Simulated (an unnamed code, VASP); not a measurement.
## Ge2CN4 in VASP and in the unnamed code

Contents of INCAR:

```
SYSTEM = Ge2CN4
PREC = Accurate
ENCUT = 520
EDIFF = 1E-6
ISMEAR = -1
SIGMA = 0.02
LREAL = .FALSE.
LASPH = .TRUE.
NELM = 80
ALGO = Normal
ISIF = 2
LWAVE = .FALSE.
LCHARG = .FALSE.
GGA = PE
NBANDS = 65
```

The input KPOINTS:

```
regular mesh
0
G
  4 8 4
  0 0 0
```

POSCAR

```
Ge2CN4
1.0
    7.6880180720      0.0000000000     -0.0461851873
    0.0000000000      2.9236823969      0.0000000000
   -3.8841505907      0.0000000000      6.2917401645
Ge C N
4 2 8
Direct
    0.5830726418      0.5000000000      0.8300728002
    0.8527662933      0.0000000000      0.2671714562
    0.7910808498      0.0000000000      0.6227473109
    0.3753709373      0.0000000000      0.1503609322
    0.2169243394      0.5000000000      0.4174159422
    0.1832984261      0.5000000000      0.7407131295
    0.3025731384      0.5000000000      0.6430195020
    0.6556015721      0.0000000000      0.3360928641
    0.7546735497      0.5000000000      0.7348857460
    0.6407417120      0.0000000000      0.9855560307
    0.0468022076      0.0000000000      0.6513982132
    1.0042349060      0.5000000000      0.2850915917
    0.3091951352      0.0000000000      0.3682134885
    0.2836642911      0.5000000000     -0.0327390073
```

Input for the unnamed code:

```yaml
crystal:
  lattice:
    - [7.688018072, 0.0, -0.0461851873]
    - [0.0, 2.9236823969, 0.0]
    - [-3.8841505907, 0.0, 6.2917401645]
  atoms:
    - { symbol: Ge, position: [0.5830726418, 0.5, 0.8300728002] }
    - { symbol: Ge, position: [0.8527662933, 0.0, 0.2671714562] }
    - { symbol: Ge, position: [0.7910808498, 0.0, 0.6227473109] }
    - { symbol: C, position: [0.2169243394, 0.5, 0.4174159422] }
    - { symbol: C, position: [0.1832984261, 0.5, 0.7407131295] }
    - { symbol: Ge, position: [0.3753709373, 0.0, 0.1503609322] }
    - { symbol: "N", position: [0.3025731384, 0.5, 0.643019502] }
    - { symbol: "N", position: [0.6556015721, 0.0, 0.3360928641] }
    - { symbol: "N", position: [0.7546735497, 0.5, 0.734885746] }
    - { symbol: "N", position: [0.640741712, 0.0, 0.9855560307] }
    - { symbol: "N", position: [0.0468022076, 0.0, 0.6513982132] }
    - { symbol: "N", position: [1.004234906, 0.5, 0.2850915917] }
    - { symbol: "N", position: [0.3091951352, 0.0, 0.3682134885] }
    - { symbol: "N", position: [0.2836642911, 0.5, -0.0327390073] }
kpoints:
  mp_grid: { grid: [4, 8, 4] }
  band_path:
    path:
      - [0.0, 0.0, 0.0]
      - [1.761483646222e-18, -0.5, -1.761483646222e-18]
      - [0.5, -0.5, -0.5]
      - [0.5, 8.96354788891e-37, -0.5]
      - [0.0, 0.0, 0.0]
      - [-1.71923075791e-17, -3.630650323273e-19, -0.5]
      - [-1.66401279469e-17, -0.5, -0.5]
      - [1.761483646222e-18, -0.5, -1.761483646222e-18]
      - [-0.5, -0.5, 1.212706520675e-16]
      - [-0.5, -3.630650323273e-19, 1.212706520675e-16]
      - [0.0, 0.0, 0.0]
    npoints: 10
hamiltonian:
  xc: pbe
scf:
  occupations: { method: fermi_dirac, width: 0.02 }
  n_extra_bands: 7
output:
  forces: true
  stress: true
  eigenvalues: true
```

Alike in both runs: task single point; functional PBE; k mesh 4 × 8 × 4; occupations fermi-dirac, width 0.02 eV; no spin polarisation.

```csv
,VASP,unnamed code
version,VASP 6.6.1,unnamed code
potentials or method,"VASP PAW PBE potentials, release 64 (Ge_d, C, N)","plane waves, PAW"
plane-wave cutoff (eV),520,420
valence electrons in the cell,104,104
```

```csv
,VASP,unnamed code,unnamed code less VASP
gap on the k mesh at the Fermi level (eV),1.25,1.26,+0.005
pressure (GPa),6.0,6.5,+0.48
rms of the force components (eV/Å),0.108,0.129,+0.0210
```

With one functional, cell and mesh, what is left measures potentials, basis and numerics.

Run times:

|  | VASP | unnamed code |
| --- | --- | --- |
| wall time | not given | 17 s |
| run on | 1 core | 2 threads |
| processor | Intel Xeon 8259CL | AMD EPYC 7R13 (Zen 3) |
| GPUs | none | 1 NVIDIA H100 GPU |
| launch command | `mpirun -np 1 vasp_std > vasp.out` | not recorded |

Each run was timed once on a host shared with other jobs, which can slow it. A run may also have computed things that aren't shown. The unnamed code was a development build. These times show the scale of the cost.
